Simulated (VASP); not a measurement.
# Nb3Sn2S2 (P-3m1) in VASP: single point with PBE

Aim: the single point of Nb3Sn2S2 with PBE.

All numbers are computed with VASP 6.6.1; they aren't measurements. Logs are shortened: lines on timing, memory, paths and dates and some standing lists are left out, and cuts for length are marked.

### Step 1. The cell of the first run

The structure is trigonal, space group P-3m1 (No. 164). Conventional cell: a = 5.619 Å, b = 5.619 Å, c = 5.733 Å, α = 90.00°, β = 90.00°, γ = 120.00°. Nb (site symmetry 2/m) has 2 S at 2.51 Å and 4 Nb at 2.81 Å and 4 Sn at 3.14 Å within 3.3 Å. Within 3.7 Å of Sn (site symmetry 3m) lie 2 Sn at 2.82 to 2.91 Å and 6 Nb at 3.14 Å and 3 S at 3.28 Å. S (site symmetry 3m) has 3 Nb at 2.51 Å and 3 Sn at 3.28 Å within 3.3 Å.

The cell was generated, and may not be a known phase.

### Step 2. Single point, PBE

Input file INCAR:

```
SYSTEM = Nb3Sn2S2
PREC = Accurate
ENCUT = 500
EDIFF = 1E-6
ISMEAR = 0
SIGMA = 0.15
LREAL = .FALSE.
LASPH = .TRUE.
NELM = 120
ALGO = Normal
ISIF = 2
LWAVE = .FALSE.
LCHARG = .FALSE.
GGA = PE
NBANDS = 48
GGA_COMPAT = .FALSE.
```

Input file KPOINTS:

```
Automatic mesh
0
G
  3 3 2
  0 0 0
```

Input file POSCAR:

```
Nb3Sn2S2
1.0
    5.6191680944      0.0000000000      0.0000000000
   -2.8095840472      4.8663423179      0.0000000000
    0.0000000000      0.0000000000      5.7331091519
Nb Sn S
3 2 2
Direct
    0.5000000000      0.0000000000      0.0000000000
    0.0000000000      0.5000000000      0.0000000000
    0.5000000000      0.5000000000      0.0000000000
    0.0000000000      0.0000000000      0.2459458549
    0.0000000000      0.0000000000      0.7540541451
    0.3333333333      0.6666666667      0.3334058507
    0.6666666667      0.3333333333      0.6665941493
```

Potentials or basis: VASP PAW PBE potentials, release 64 (Nb_sv, Sn_d, S).

Launch:

```
$ cat potpaw_PBE.64/Nb_sv/POTCAR potpaw_PBE.64/Sn_d/POTCAR potpaw_PBE.64/S/POTCAR > POTCAR
$ mpirun -np 1 vasp_std > vasp.out
```

OUTCAR:

```text
SYSTEM = Nb3Sn2S2
   PREC = Accurate
   ENCUT = 500
   EDIFF = 1E-6
   ISMEAR = 0
   LREAL = .FALSE.
   LASPH = .TRUE.
   NELM = 120
   ISIF = 2
   GGA = PE

 ion  position               nearest neighbor table
   1  0.500  0.000  0.000-   6 2.51   7 2.51   2 2.81   3 2.81   3 2.81   2 2.81   4 3.14   4 3.14
                             5 3.14   5 3.14
   2  0.000  0.500  0.000-   6 2.51   7 2.51   3 2.81   3 2.81   1 2.81   1 2.81   4 3.14   5 3.14
                             4 3.14   5 3.14
   3  0.500  0.500  0.000-   6 2.51   7 2.51   2 2.81   2 2.81   1 2.81   1 2.81   4 3.14   5 3.14
                             4 3.14   5 3.14
   4  0.000  0.000  0.246-   5 2.82   5 2.91   1 3.14   1 3.14   2 3.14   2 3.14   3 3.14   3 3.14

   5  0.000  0.000  0.754-   4 2.82   4 2.91   1 3.14   1 3.14   3 3.14   2 3.14   2 3.14   3 3.14

   6  0.333  0.667  0.333-   2 2.51   1 2.51   3 2.51
   7  0.667  0.333  0.667-   2 2.51   1 2.51   3 2.51

  LATTYP: Found a hexagonal cell.
 ALAT       =     5.6191680944
 C/A-ratio  =     1.0202772111

  Lattice vectors:

 A1 = (   5.6191680944,   0.0000000000,   0.0000000000)
 A2 = (  -2.8095840472,   4.8663423179,   0.0000000000)
 A3 = (   0.0000000000,   0.0000000000,   5.7331091519)

Analysis of symmetry for initial positions (statically):
=====================================================================
 Subroutine PRICEL returns:
 Original cell was already a primitive cell.

 Routine SETGRP: Setting up the symmetry group for a
 hexagonal supercell.

 Subroutine GETGRP returns: Found 12 space group operations
 (whereof 12 operations were pure point group operations)
 out of a pool of 24 trial point group operations.

The static configuration has the point symmetry D_3d.

Analysis of symmetry for dynamics (positions and initial velocities):
=====================================================================
 Subroutine PRICEL returns:
 Original cell was already a primitive cell.

 Routine SETGRP: Setting up the symmetry group for a
 hexagonal supercell.

 Subroutine GETGRP returns: Found 12 space group operations
 (whereof 12 operations were pure point group operations)
 out of a pool of 24 trial point group operations.

The dynamic configuration has the point symmetry D_3d.

 Subroutine INISYM returns: Found 12 space group operations
 (whereof 12 operations are pure point group operations),
 and found     1 'primitive' translations

----------------------------------------------------------------------------------------

                                     Primitive cell

[... 87 lines left out ...]
   ISIF   =      2    stress and relaxation
   ISYM   =      2    0-nonsym 1-usesym 2-fastsym
   POTIM  = 0.5000    time-step for ionic-motion
   TEBEG  =    0.0;   TEEND  =   0.0 temperature during run
   PSTRESS=    0.0 pullay stress
   NELECT =      79.0000    total number of electrons
   NUPDOWN=      -1.0000    fix difference up-down
   EMIN   =  10.00;   EMAX   =-10.00  energy-range for DOS
   EFERMI =   0.00;   METHOD = LEGACY
   ISMEAR =     0;   SIGMA  =   0.15  broadening in eV -4-tet -1-fermi 0-gaus
   EFERMI_NEDOS =   21; number of points for ismear=-14 and -15
   IALGO  =     38    algorithm
   IMIX   =      4    mixing-type and parameters
     AMIX     =   0.40;   BMIX     =  1.00
     AMIX_MAG =   1.60;   BMIX_MAG =  1.00
  volume/ion in A,a.u.               =      22.40       151.13
  Fermi-wavevector in a.u.,A,eV,Ry     =   1.302753  2.461847 23.091353  1.697167
  Thomas-Fermi vector in A             =   2.433801
   LORBIT       =      0    0 simple, 1 ext, 2 COOP (PROOUT), +10 PAW based schemes
   GGA     = PE    functional components
   LHFCALC =     F    Hartree Fock is set to
   AEXX    =    0.0000 exact exchange contribution
   IVDW    =     0    specifies the selected vdW correction
   LEPSILON=     F    determine dielectric tensor
   LRPA    =     F    only Hartree local field effects (RPA)
 non-spin polarized calculation
 Gauss-broadening in eV      SIGMA  =   0.15
  energy-cutoff  :      500.00
  volume of cell :      156.77
 maximum number of plane-waves:      3996
 NGX is ok and might be reduce to    42

 number of electron      78.9999992 magnetization

 Free energy of the ion-electron system (eV)
  ---------------------------------------------------
  ext. energy  EPLUGINS =         0.00000000
  ---------------------------------------------------
  free energy    TOTEN  =       -47.72169756 eV

  energy without entropy =      -47.62452889  energy(sigma->0) =      -47.67311323

 E-fermi :   7.5691     XC(G=0): -10.5583

 val. band max:        7.5485270501   @ k =   0.3333   0.3333   0.0000
 cond. band min:       7.6226256573   @ k =   0.3333   0.0000   0.0000
 fundamental gap:      0.0740986072
 Fermi energy:         7.5691352689

 k-point     1 :       0.0000    0.0000    0.0000
  band No.  band energies     occupation
      1     -47.2633      2.00000
      2     -47.0704      2.00000
      3     -47.0704      2.00000
      4     -24.0897      2.00000
      5     -23.5609      2.00000
      6     -23.5609      2.00000
[... 295 lines left out ...]
     47      10.3675      0.00000
     48      10.3681      0.00000

------------------------ aborting loop because EDIFF is reached ----------------------------------------

  FORCE on cell =-STRESS in cart. coord.  units (eV):
  Direction    XX          YY          ZZ          XY          YZ          ZX
  --------------------------------------------------------------------------------------
  -------------------------------------------------------------------------------------
  Total        0.3433280      0.3433280     -0.0834807      0.0000000     -0.0000000      0.0000000
  in kB        3.5087699      3.5087699     -0.8531629      0.0000000     -0.0000000      0.0000000
  external PRESSURE =       2.0547923 kB  Pullay stress =       0.0000000 kB

 VOLUME and BASIS-vectors are now :
 -----------------------------------------------------------------------------
  energy-cutoff  :      500.00
  volume of cell :      156.77
      direct lattice vectors                 reciprocal lattice vectors
     5.619168094  0.000000000  0.000000000     0.177962286  0.102746574  0.000000000
    -2.809584047  4.866342318  0.000000000     0.000000000  0.205493148  0.000000000
     0.000000000  0.000000000  5.733109152     0.000000000  0.000000000  0.174425425

 POSITION                                       TOTAL-FORCE (eV/Angst)
 -----------------------------------------------------------------------------------
      2.80958      0.00000      0.00000         0.000000      0.000000      0.000000
     -1.40479      2.43317      0.00000         0.000000      0.000000      0.000000
      1.40479      2.43317      0.00000         0.000000      0.000000      0.000000
      0.00000      0.00000      1.41003        -0.000000      0.000000      0.002269
      0.00000      0.00000      4.32307         0.000000      0.000000     -0.002269
     -0.00000      3.24423      1.91145        -0.000000      0.000000     -0.050010
      2.80958      1.62211      3.82166         0.000000      0.000000      0.050010
 -----------------------------------------------------------------------------------
    total drift:                               -0.000000     -0.000000     -0.000000

  FREE ENERGIE OF THE ION-ELECTRON SYSTEM (eV)
  ---------------------------------------------------
  free  energy   TOTEN  =       -47.7216975585 eV

  energy  without entropy=      -47.6245288946  energy(sigma->0) =      -47.67311323
```

stdout:

```text
POSCAR found type information on POSCAR NbSnS
 POSCAR found :  3 types and       7 ions
 scaLAPACK will be used
 LDA part: xc-table for (Slater+PW92), standard interpolation
 POSCAR, INCAR and KPOINTS ok, starting setup
 FFT: planning ... GRIDC
 FFT: planning ... GRID_SOFT
 FFT: planning ... GRID
 WAVECAR not read
 entering main loop
```

Wall time 92 s (1 thread of Intel Xeon (Emerald Rapids), shared host); peak memory 0.26 GiB.

Results:

```
Free energy            : -47.7217 eV
Pressure               : 0.2 GPa
Largest force          : 0.050 eV/Å
Band gap on the k mesh : zero (an odd number of electrons rules out a gap without spin polarisation)
```

Forces on the atoms (eV/Å):
```
Nb   0.000  0.000  0.000
Nb   0.000  0.000  0.000
Nb   0.000  0.000  0.000
Sn   0.000  0.000  0.002
Sn   0.000  0.000 -0.002
S    0.000  0.000 -0.050
S    0.000  0.000  0.050
```

Caveat: the k points lie up to 0.55 Å⁻¹ apart, too coarse for converged energies and pressures of a metal; spin-orbit coupling is left out, which moves the levels of the heavy elements.

The gap in the log of VASP goes by the Fermi energy; the results here count the filled bands.